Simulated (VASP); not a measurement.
Input of a VASP 6.6.1 run:

File INCAR:

```
SYSTEM = Hf2ZrGe2
PREC     = Accurate       ! precision mode
ENCUT    = 500            ! plane-wave cutoff, eV
EDIFF    = 1E-6           ! SCF threshold, eV
ISMEAR   = 0              ! smearing method
SIGMA    = 0.2            ! smearing width, eV
LREAL    = .FALSE.        ! projectors in reciprocal space
LASPH    = .TRUE.         ! aspherical terms in the spheres
NELM     = 120            ! most SCF steps
ALGO     = Normal         ! electronic algorithm
ISIF     = 2              ! what is computed and relaxed
LWAVE    = .FALSE.        ! write WAVECAR
LCHARG   = .FALSE.        ! write CHGCAR
GGA      = PE             ! functional
NBANDS   = 38             ! bands
GGA_COMPAT= .FALSE.
```

Contents of KPOINTS:

```
Automatic mesh
0
G
  5 5 2
  0 0 0
```

File POSCAR:

```
Hf2ZrGe2
1.0
    3.1975894386     -0.0000000025      0.0000000000
   -1.5987947172      2.7691936860      0.0000000000
    0.0000000000      0.0000000000     11.9425389531
Zr Hf Ge
1 2 2
Direct
    0.0000000000      0.0000000000      0.0000000000
    0.3333333333      0.6666666667      0.2160719966
    0.6666666667      0.3333333333      0.7839280034
    0.0000000000      0.0000000000      0.3965000013
    0.0000000000      0.0000000000      0.6034999987
```

Potentials or basis: VASP PAW PBE potentials, release 64 (Zr_sv, Hf_pv, Ge_d).

Launch:

```console
$ cat potpaw_PBE.64/Zr_sv/POTCAR potpaw_PBE.64/Hf_pv/POTCAR potpaw_PBE.64/Ge_d/POTCAR > POTCAR
$ mpirun -np 1 vasp_std > vasp.out
```

Question: Predict the pressure.

Answer: -0.2 GPa.

Question: Predict the band gap on the k mesh.

Answer: Zero (bands 30 and 31 overlap by 1.89 eV).

Question: Estimate the largest force.

Answer: 0.020 eV/Å.

Forces in eV/Å, atoms in the order of the input:
```
Zr   0.000  0.000  0.000
Hf   0.000  0.000 -0.005
Hf   0.000  0.000  0.005
Ge   0.000  0.000 -0.020
Ge   0.000  0.000  0.020
```

Caveat: the k points lie up to 0.45 Å⁻¹ apart, too coarse for converged energies and pressures of a metal; spin-orbit coupling is left out, which moves the levels of the heavy elements.

Cost: the PBE single point behind this (5 atoms in its input) took 52 s (wall time) on one MPI rank of Intel Xeon (Emerald Rapids). The host was shared, so the time is rough.
